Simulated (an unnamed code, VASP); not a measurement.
# Ba2Ir in VASP and in the unnamed code

```
CELL_PARAMETERS angstrom
5.40300 0.00000 0.00000
-2.70150 4.67913 0.00000
0.00000 0.00000 3.32502
ATOMIC_POSITIONS crystal
Ba 0.33333 0.66667 0.50000
Ba 0.66667 0.33333 0.50000
Ir 0.00000 0.00000 0.00000
```

Alike in both runs: functional PBE; k mesh 6 × 6 × 6; occupations gaussian, width 0.1 eV; no spin polarisation.

The unnamed code relaxed the structure, and its values are those at the end. VASP's run is a single point on that final structure, the one shown.

```csv
,VASP,unnamed code
version,VASP 6.6.1,unnamed code
potentials or method,"VASP PAW PBE potentials, release 64 (Ba_sv, Ir)","scalar-relativistic, plane waves, PAW"
plane-wave cutoff (eV),520,420
valence electrons in the cell,29,37
```

The unnamed code gave:

```
gap on the k mesh at the Fermi level (eV) : none
pressure (GPa)                            : -0.2
```

**Question.** Estimate VASP's values.

**Answer.** gap on the k mesh at the Fermi level (eV): none; pressure (GPa): 2.0.

A gap of «none» marks a metal or a gap that the smearing closes. VASP's potentials hold 29 valence electrons a cell and the unnamed code's 37, so a difference there can come from the potentials and not from the codes.

Spin-orbit coupling is off throughout.

Time and hardware:

- unnamed code: 10 s of wall time on 1 thread of an Arm Neoverse V2, started by `dft run input.yaml --threads 1 --pin off --max-ram 2560MiB --backend cpu --events-out ev --progress --plain --runs-dir out`.

Each time is that of a single run on a host shared with other jobs, which can slow it. The unnamed code's time covers its whole relaxation, of 3 steps. The unnamed code was a development build.
